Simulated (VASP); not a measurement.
# SnWO5 (P4/mmm) in VASP: notebook, part 2 of 2

VASP 6.6.1. Earlier steps stand in the parts before.

## (4) Single point, r2SCAN+rVV10

This run uses another cell than the first one, of 9.84 Å³/atom.

POSCAR reads:

```
SnWO5
1.0
    3.3038613389      0.0000000000      0.0000000000
    0.0000000000      3.3038613389      0.0000000000
    0.0000000000      0.0000000000      6.3080534586
Sn W O
1 1 5
Direct
    0.5000000000      0.5000000000      0.0000000000
    0.0000000000      0.0000000000      0.5000000000
    0.0000000000      0.5000000000      0.3171227297
    0.0000000000      0.5000000000      0.6828772703
    0.5000000000      0.0000000000      0.3171227297
    0.5000000000      0.0000000000      0.6828772703
    0.0000000000      0.0000000000      0.0000000000
```

INCAR.step1 reads:

```
  PREC = Accurate
  ENCUT = 660
  ISMEAR = -1
  SIGMA = 0.03
  LREAL = False
  LASPH = True
  NELM = 120
  NBANDS = 38
  GGA = PE
  ALGO = Normal
  EDIFF = 1E-5
  LWAVE = True
  LCHARG = False
  GGA_COMPAT = False
```

INCAR.step2 reads:

```
  PREC = Accurate
  ENCUT = 660
  EDIFF = 1E-6
  ISMEAR = -1
  SIGMA = 0.03
  LREAL = False
  LASPH = True
  NELM = 120
  ALGO = Normal
  ISIF = 2
  LWAVE = False
  LCHARG = False
  METAGGA = R2SCAN
  LMIXTAU = True
  LUSE_VDW = True
  IVDW_NL = 2
  BPARAM = 11.95
  CPARAM = 0.0093
  NBANDS = 38
  ISTART = 1
  GGA_COMPAT = False
```

KPOINTS reads:

```
Automatic mesh
0
Gamma
  8 8 6
```

Potentials or basis: VASP PAW PBE potentials, release 64 (Sn_d, W_sv, O).

On the command line:

```sh
cat potpaw_PBE.64/Sn_d/POTCAR potpaw_PBE.64/W_sv/POTCAR potpaw_PBE.64/O/POTCAR > POTCAR
cp INCAR.step1 INCAR
mpirun -np 1 vasp_std > vasp.out
cp INCAR.step2 INCAR
mpirun -np 1 vasp_std > vasp.out
```

OUTCAR:

```text
PREC = Accurate
   ENCUT = 660
   EDIFF = 1E-6
   ISMEAR = -1
   LREAL = False
   LASPH = True
   NELM = 120
   ISIF = 2
   METAGGA = R2SCAN
   IVDW_NL = 2
   BPARAM = 11.95
   ISTART = 1

 ion  position               nearest neighbor table
   1  0.500  0.500  0.000-   7 2.34   7 2.34   7 2.34   7 2.34   3 2.59   5 2.59   6 2.59   4 2.59
                             3 2.59   4 2.59   5 2.59   6 2.59
   2  0.000  0.000  0.500-   3 2.01   4 2.01   5 2.01   6 2.01   3 2.01   4 2.01   5 2.01   6 2.01

   3  0.000  0.500  0.317-   2 2.01   2 2.01   1 2.59   1 2.59
   4  0.000  0.500  0.683-   2 2.01   2 2.01   1 2.59   1 2.59
   5  0.500  0.000  0.317-   2 2.01   2 2.01   1 2.59   1 2.59
   6  0.500  0.000  0.683-   2 2.01   2 2.01   1 2.59   1 2.59
   7  0.000  0.000  0.000-   1 2.34   1 2.34   1 2.34   1 2.34

  LATTYP: Found a simple tetragonal cell.
 ALAT       =     3.3038613389
 C/A-ratio  =     1.9092972772

  Lattice vectors:

 A1 = (   3.3038613389,   0.0000000000,   0.0000000000)
 A2 = (   0.0000000000,   3.3038613389,   0.0000000000)
 A3 = (   0.0000000000,   0.0000000000,   6.3080534586)

Analysis of symmetry for initial positions (statically):
=====================================================================
 Subroutine PRICEL returns:
 Original cell was already a primitive cell.

 Routine SETGRP: Setting up the symmetry group for a
 simple tetragonal supercell.

 Subroutine GETGRP returns: Found 16 space group operations
 (whereof 16 operations were pure point group operations)
 out of a pool of 16 trial point group operations.

The static configuration has the point symmetry D_4h.

Analysis of symmetry for dynamics (positions and initial velocities):
=====================================================================
 Subroutine PRICEL returns:
 Original cell was already a primitive cell.

 Routine SETGRP: Setting up the symmetry group for a
 simple tetragonal supercell.

 Subroutine GETGRP returns: Found 16 space group operations
 (whereof 16 operations were pure point group operations)
 out of a pool of 16 trial point group operations.

[... 136 lines left out ...]
   LHFCALC =     F    Hartree Fock is set to
   AEXX    =    0.0000 exact exchange contribution
   IVDW_NL    =     2    kernel type
   BPARAM     =11.9500
   IVDW    =     0    specifies the selected vdW correction
   LEPSILON=     F    determine dielectric tensor
   LRPA    =     F    only Hartree local field effects (RPA)
 non-spin polarized calculation
  energy-cutoff  :      660.00
  volume of cell :       68.86
 maximum number of plane-waves:      2674
 NGX is ok and might be reduce to    28

 number of electron      58.0000029 magnetization

 Free energy of the ion-electron system (eV)
  ---------------------------------------------------
  ext. energy  EPLUGINS =         0.00000000
  ---------------------------------------------------
  free energy    TOTEN  =      -112.95658502 eV

  energy without entropy =     -112.94831329  energy(sigma->0) =     -112.95244916

 E-fermi :   7.6226     XC(G=0): -13.3639

 val. band max:        7.6098652280   @ k =   0.3750   0.2500   0.0000
 cond. band min:       7.6740241328   @ k =   0.3750   0.2500   0.0000
 fundamental gap:      0.0641589048
 Fermi energy:         7.6226020248

 k-point     1 :       0.0000    0.0000    0.0000
  band No.  band energies     occupation
      1     -70.2248      2.00000
      2     -33.7155      2.00000
      3     -33.5332      2.00000
      4     -33.5332      2.00000
      5     -14.8124      2.00000
      6     -14.6911      2.00000
[... 973 lines left out ...]
     37      14.9119      0.00000
     38      15.9719      0.00000

 [... further k-points ...]

------------------------ aborting loop because EDIFF is reached ----------------------------------------

  FORCE on cell =-STRESS in cart. coord.  units (eV):
  Direction    XX          YY          ZZ          XY          YZ          ZX
  --------------------------------------------------------------------------------------
  -------------------------------------------------------------------------------------
  Total        1.1602934      1.1602934      0.5268762      0.0000000      0.0000000      0.0000000
  in kB       26.9984866     26.9984866     12.2597083      0.0000000      0.0000000      0.0000000
  external PRESSURE =      22.0855605 kB  Pullay stress =       0.0000000 kB

 VOLUME and BASIS-vectors are now :
 -----------------------------------------------------------------------------
  energy-cutoff  :      660.00
  volume of cell :       68.86
      direct lattice vectors                 reciprocal lattice vectors
     3.303861339  0.000000000  0.000000000     0.302676141  0.000000000  0.000000000
     0.000000000  3.303861339  0.000000000     0.000000000  0.302676141  0.000000000
     0.000000000  0.000000000  6.308053459     0.000000000  0.000000000  0.158527509

 POSITION                                       TOTAL-FORCE (eV/Angst)
 -----------------------------------------------------------------------------------
      1.65193      1.65193      0.00000         0.000000      0.000000      0.000000
      0.00000      0.00000      3.15403         0.000000      0.000000      0.000000
      0.00000      1.65193      2.00043        -0.000000     -0.000000     -0.176739
      0.00000      1.65193      4.30763         0.000000      0.000000      0.176739
      1.65193      0.00000      2.00043        -0.000000      0.000000     -0.176739
      1.65193      0.00000      4.30763         0.000000      0.000000      0.176739
      0.00000      0.00000      0.00000         0.000000      0.000000      0.000000
 -----------------------------------------------------------------------------------
    total drift:                                0.000000      0.000000      0.000000

  FREE ENERGIE OF THE ION-ELECTRON SYSTEM (eV)
  ---------------------------------------------------
  free  energy   TOTEN  =      -112.9565850189 eV

  energy  without entropy=     -112.9483132914  energy(sigma->0) =     -112.95244916
```

OUTCAR.step1:

```text
PREC = Accurate
   ENCUT = 660
   ISMEAR = -1
   LREAL = False
   LASPH = True
   NELM = 120
[... 1226 lines left out ...]
      1.65193      0.00000      2.00043        -0.000000      0.000000     -0.261368
      1.65193      0.00000      4.30763         0.000000     -0.000000      0.261368
      0.00000      0.00000      0.00000        -0.000000     -0.000000      0.000000
 -----------------------------------------------------------------------------------
    total drift:                                0.000000      0.000000      0.000000

  FREE ENERGIE OF THE ION-ELECTRON SYSTEM (eV)
  ---------------------------------------------------
  free  energy   TOTEN  =       -48.9157612971 eV

  energy  without entropy=      -48.9038267654  energy(sigma->0) =      -48.90979403
```

Run time: 14 min. Hardware: 1 thread of Oxide Virtual Turin-like, shared host; peak memory 0.48 GiB.

What came out:

* Free energy: -112.9566 eV
* Pressure: 2.2 GPa
* Largest force: 0.177 eV/Å
* Band gap on the k mesh: zero (bands 29 and 30 overlap by 0.86 eV)

Forces in eV/Å, atoms in the order of the input:
```
Sn   0.000  0.000  0.000
W    0.000  0.000  0.000
O    0.000  0.000 -0.177
O    0.000  0.000  0.177
O    0.000  0.000 -0.177
O    0.000  0.000  0.177
O    0.000  0.000  0.000
```

Caveat: the PAW data sets were made with another functional, which shifts forces and pressure a little; spin-orbit coupling is left out, which moves the levels of the heavy elements.

## (5) Relaxation of cell and atoms, PBEsol

This run uses another cell than the first one, of 13.63 Å³/atom.

INCAR reads:

```
PREC     = Accurate       # precision mode
ENCUT    = 600            # plane-wave cutoff, eV
EDIFF    = 1E-7           # SCF threshold, eV
ISMEAR   = -1             # smearing method
SIGMA    = 0.03           # smearing width, eV
LREAL    = False          # projectors in reciprocal space
LASPH    = True           # aspherical terms in the spheres
NELM     = 120            # most SCF steps
ALGO     = Normal         # electronic algorithm
ISIF     = 3              # what is computed and relaxed
LWAVE    = False          # write WAVECAR
LCHARG   = False          # write CHGCAR
GGA      = PS             # functional
IBRION   = 2              # ionic algorithm
NSW      = 100            # ionic steps
EDIFFG   = -0.01          # ionic threshold
GGA_COMPAT= False        
NELMIN   = 4
```

KPOINTS reads:

```
Automatic mesh
0
Gamma
  6 6 4
```

POSCAR reads:

```
SnWO5
1.0
    3.7774510900      0.0000000000      0.0000000000
    0.0000000000      3.7774510900      0.0000000000
    0.0000000000      0.0000000000      6.6876829900
Sn W O
1 1 5
Direct
    0.5000000000      0.5000000000      0.0000000000
    0.0000000000      0.0000000000      0.5000000000
    0.0000000000      0.5000000000      0.2963546500
    0.0000000000      0.5000000000      0.7036453500
    0.5000000000      0.0000000000      0.2963546500
    0.5000000000      0.0000000000      0.7036453500
    0.0000000000      0.0000000000      0.0000000000
```

On the command line:

```sh
cat potpaw_PBE.64/Sn_d/POTCAR potpaw_PBE.64/W_sv/POTCAR potpaw_PBE.64/O/POTCAR > POTCAR
mpirun -np 1 vasp_std > vasp.out
```

Wall time 22 min (1 thread of Oxide Virtual Turin-like, shared host); peak memory 0.27 GiB.

It converged, with:

| Quantity | Value |
| --- | --- |
| Free energy | -52.3677 eV |
| Relaxed volume | 10.01 Å³/atom |
| Relaxed cell | a = 3.310 Å, b = 3.310 Å, c = 6.398 Å, α = 90.00°, β = 90.00°, γ = 90.00° |
| Space group after relaxing (to 0.1 Å) | P4/mmm (No. 123) |
| Energy gained by relaxing | 825.9 meV/atom |
| Ionic steps | 15 |
| Pressure after relaxing | 0.1 GPa |
| Largest force after relaxing | 0.004 eV/Å |
| Band gap on the k mesh | zero (bands 29 and 30 overlap by 0.76 eV) |

Forces in eV/Å, atoms in the order of the input:
```
Sn   0.000  0.000  0.000
W    0.000  0.000  0.000
O    0.000  0.000 -0.004
O    0.000  0.000  0.004
O    0.000  0.000 -0.004
O    0.000  0.000  0.004
O    0.000  0.000  0.000
```

Step by step:
```csv
step,energy change (eV),largest force (eV/Å),pressure (GPa),volume (Å³)
1,0.0000,2.9379,-41.17,95.43
2,-1.6885,5.1458,104.67,54.76
3,-5.6017,0.5648,-3.86,68.82
4,-5.6181,0.3862,-0.68,68.04
5,-5.6192,0.2700,1.42,67.55
6,-5.6673,0.1566,1.92,67.84
7,-5.7578,0.2988,4.49,68.60
8,-5.7801,0.0233,0.29,69.84
9,-5.7805,0.0220,-0.38,70.04
10,-5.7805,0.0157,-0.29,70.01
11,-5.7808,0.0180,-0.19,70.01
12,-5.7811,0.0236,0.06,70.00
13,-5.7811,0.0245,0.10,70.00
14,-5.7812,0.0130,0.09,70.04
15,-5.7813,0.0040,0.07,70.10
```

Final structure:
```
Sn W O
1.0
     3.31003    0.00000    0.00000
     0.00000    3.31003    0.00000
     0.00000    0.00000    6.39794
Sn W O
1 1 5
Direct
  0.50000 0.50000 0.00000
  0.00000 0.00000 0.50000
  0.00000 0.50000 0.31884
  0.00000 0.50000 0.68116
  0.50000 0.00000 0.31884
  0.50000 0.00000 0.68116
  0.00000 0.00000 0.00000
```

Levels at points of the mesh, in eV from the Fermi level:
```csv
k point,band 25,band 26,band 27,band 28,band 29,band 30,band 31,band 32,band 33,band 34
"(0.00, 0.00, 0.00)",-0.92,-0.64,-0.64,-0.57,-0.57,-0.04,0.53,2.04,6.42,6.68
"(0.50, 0.00, 0.00)",-2.57,-1.98,-1.77,-1.76,-0.06,0.68,2.45,2.46,3.43,5.20
"(0.50, 0.50, 0.00)",-2.58,-2.58,-0.85,-0.46,0.50,0.85,1.14,2.94,4.73,4.73
"(0.00, 0.00, 0.50)",-1.03,-0.68,-0.68,-0.55,-0.55,0.03,0.53,0.83,6.16,6.96
"(0.50, 0.00, 0.50)",-2.13,-2.09,-1.97,-1.59,-1.16,0.89,2.62,2.67,4.49,5.28
"(0.50, 0.50, 0.50)",-1.81,-1.48,-1.21,-0.46,0.49,0.86,1.12,1.27,4.77,4.77
```

Caveat: the volume moved by over 15 % at a fixed basis, so the end points are rough; the PAW data sets were made with another functional, which shifts forces and pressure a little; spin-orbit coupling is left out, which moves the levels of the heavy elements.

## (6) Summary

```csv
task,level,cell,k mesh,cutoff (eV),gap on the mesh (eV),pressure (GPa),largest force (eV/Å)
single point,PBEsol,"a = 3.300, b = 3.300, c = 6.438 Å, 7 atoms, atomic positions A",6 × 6 × 4,600,none,1.3,0.14
single point,r2SCAN+rVV10,"a = 3.304, b = 3.304, c = 6.308 Å, 7 atoms, atomic positions B",8 × 8 × 4,660,none,2.3,0.18
single point,r2SCAN+rVV10,"a = 3.304, b = 3.304, c = 6.308 Å, 7 atoms, atomic positions B",8 × 8 × 6,660,none,2.2,0.18
relaxation of cell and atoms,PBEsol,"relaxed from a = 3.777, b = 3.777, c = 6.688 Å, 7 atoms, atomic positions C",6 × 6 × 4,600,none,0.1,-
```

Alike in all rows: potentials or basis VASP PAW PBE potentials, release 64 (Sn_d, W_sv, O); no spin polarisation; smearing fermi-dirac 0.03 eV.

Caveats: the PAW data sets were made with another functional, which shifts forces and pressure a little; spin-orbit coupling is left out, which moves the levels of the heavy elements; the volume moved by over 15 % at a fixed basis, so the end points are rough (at least some runs).

Total energies depend on the potentials used, so only differences within one code and one set of settings carry meaning.

The gap in the log of VASP goes by the Fermi energy; the results here count the filled bands.